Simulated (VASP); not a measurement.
Crystal: LaB6.

```
La B
1.0
    -2.60000    2.60000    2.60000
     2.60000   -2.60000    2.60000
     2.60000    2.60000   -2.60000
La B
1 6
Direct
  0.00000 0.00000 0.00000
  0.25000 0.50000 0.75000
  0.50000 0.25000 0.75000
  0.50000 0.75000 0.25000
  0.25000 0.75000 0.50000
  0.75000 0.25000 0.50000
  0.75000 0.50000 0.25000
```

* Program: VASP 6.6.1
* Task: relaxation of cell and atoms
* Functional: PBE
* Potentials or basis: VASP PAW PBE potentials, release 64 (La, B)
* Cutoff: 500 eV
* k mesh: 4 × 4 × 4
* Occupations: gaussian, width 0.2 eV
* Spin: no spin polarisation

At the start: pressure -7.7 GPa; volume 10.04 Å³/atom.

Question: Where does the relaxation end?

Answer: Over 3 steps the energy falls by 11.1 meV/atom and the volume is 9.60 Å³/atom (-4.4 %); space group Im-3m (No. 229, to 0.1 Å) before and after.

The path:
```
step  energy change (eV)  largest force (eV/Å)  pressure (GPa)  volume (Å³)
   1              0.0000                0.0000           -7.71        70.30
   2             -0.0531                0.0000            4.88        65.50
   3             -0.0780                0.0000            0.00        67.18
```

Final structure:
```xyz
7
Lattice="-2.5609 2.5609 2.5609 2.5609 -2.5609 2.5609 2.5609 2.5609 -2.5609" Properties=species:S:1:pos:R:3 pbc="T T T"
La    0.0000    0.0000    0.0000
B     2.5609    1.2804    0.0000
B     1.2804    2.5609    0.0000
B     1.2804    0.0000    2.5609
B     2.5609    0.0000    1.2804
B     0.0000    2.5609    1.2804
B     0.0000    1.2804    2.5609
```

Caveat: the k points lie up to 0.43 Å⁻¹ apart in the final cell, too coarse for converged energies and pressures of a metal; an odd number of electrons without spin polarisation forces a metal; a magnetic or distorted state may lie lower.

Run time: the PBE cell relaxation behind this (7 atoms in its input) took 46 s (wall time) on one MPI rank of Intel Xeon 8481C. Launch command: `mpirun -np 1 vasp_std > vasp.out`. The host was shared, so the time is rough.
